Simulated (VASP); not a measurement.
Input of a VASP 6.6.1 run:

Contents of INCAR:

```
SYSTEM = CrBrO
PREC     = Accurate       ! precision mode
ENCUT    = 600            ! plane-wave cutoff, eV
EDIFF    = 1E-6           ! SCF threshold, eV
ISMEAR   = -1             ! smearing method
SIGMA    = 0.1            ! smearing width, eV
LREAL    = .FALSE.        ! projectors in reciprocal space
LASPH    = .TRUE.         ! aspherical terms in the spheres
NELM     = 80             ! most SCF steps
ALGO     = Normal         ! electronic algorithm
ISIF     = 3              ! what is computed and relaxed
LWAVE    = .FALSE.        ! write WAVECAR
LCHARG   = .FALSE.        ! write CHGCAR
IBRION   = 2              ! ionic algorithm
NSW      = 60             ! ionic steps
EDIFFG   = -0.01          ! ionic threshold
```

Contents of KPOINTS:

```
regular mesh
0
G
  5 6 2
  0 0 0
```

File POSCAR:

```
CrBrO
1.0
    3.8368800000      0.0000000000      0.0000000000
    0.0000000000      3.2101470000      0.0000000000
    0.0000000000      0.0000000000      8.3034740000
Cr O Br
2 2 2
Direct
    0.2500000000      0.2500000000      0.1020000000
    0.7500000000      0.7500000000      0.8980000000
    0.2500000000      0.7500000000      0.9650000000
    0.7500000000      0.2500000000      0.0350000000
    0.2500000000      0.7500000000      0.3200000000
    0.7500000000      0.2500000000      0.6800000000
```

Potentials or basis: VASP PAW LDA potentials, release 64 (Cr_pv, O, Br).

Launch:

```bash
$ cat potpaw_LDA.64/Cr_pv/POTCAR potpaw_LDA.64/O/POTCAR potpaw_LDA.64/Br/POTCAR > POTCAR
$ mpirun -np 1 vasp_std > vasp.out
```

(1) What does it give for the band gap on the k mesh?

(2) Estimate the relaxed cell.

## Answers

(1) zero (bands 25 and 26 overlap by 0.27 eV).

(2) a = 3.744 Å, b = 3.193 Å, c = 7.563 Å, α = 90.00°, β = 90.00°, γ = 90.00°.

Caveat: the k points lie up to 0.42 Å⁻¹ apart in the final cell; the run has no spin polarisation; semilocal functionals often make such compounds metallic where correlation or magnetic order opens a gap, which also shifts bond lengths.

Run time: the LDA cell relaxation behind this (6 atoms in its input) took 27 min (wall time) on one MPI rank of AMD EPYC 7R13 (Zen 3). The host was shared with other jobs, which can slow a run.
